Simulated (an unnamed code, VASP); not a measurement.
One calculation of HgTe, two programs

```
Hg Te
1.0
     0.00000    3.15856    3.40792
     3.15856    0.00000    3.40792
     3.15856    3.15856    0.00000
Hg Te
1 1
Direct
  0.00000 0.00000 0.00000
  0.75000 0.75000 0.75000
```

Change from the starting cell: strain -0.050 along x and y, +0.025 along z, atoms carried along.

Alike in both runs: task single point; functional PBE; k mesh 16 × 16 × 16; occupations gaussian, width 0.15 eV; no spin polarisation.

```csv
,VASP,unnamed code
version,VASP 6.6.1,unnamed code
potentials or method,"VASP PAW PBE potentials, release 64 (Hg, Te)","scalar-relativistic, plane waves, PAW"
plane-wave cutoff (eV),520,420
valence electrons in the cell,18,36
```

```tsv
	VASP	unnamed code	unnamed code less VASP
gap on the k mesh at the Fermi level (eV)	none	none	-
pressure (GPa)	3.3	3.2	-0.07
traceless stress, the component that is largest in VASP (GPa)	-0.76	-0.76	+0.002
```

A gap of «none» marks a metal or a gap that the smearing closes. VASP's potentials hold 18 valence electrons a cell and the unnamed code's 36, so a difference there can come from the potentials and not from the codes.

Spin-orbit coupling is off throughout.

Time and hardware:

|  | VASP | unnamed code |
| --- | --- | --- |
| wall time | not given | 5.9 s |
| run on | 1 core | 2 threads |
| processor | virtual AMD Turin | AMD EPYC 9R45 (Zen 5) |
| launch command | `mpirun -np 1 vasp_std > vasp.out` | `dft run input.yaml --threads 2 --pin off --max-ram 5120MiB --backend cpu --events-out ev --progress --plain --runs-dir out` |

Each run was timed once on a shared host, so it is rough. A time includes anything else that the run computed. The unnamed code was a development build. These times show the scale of the cost.
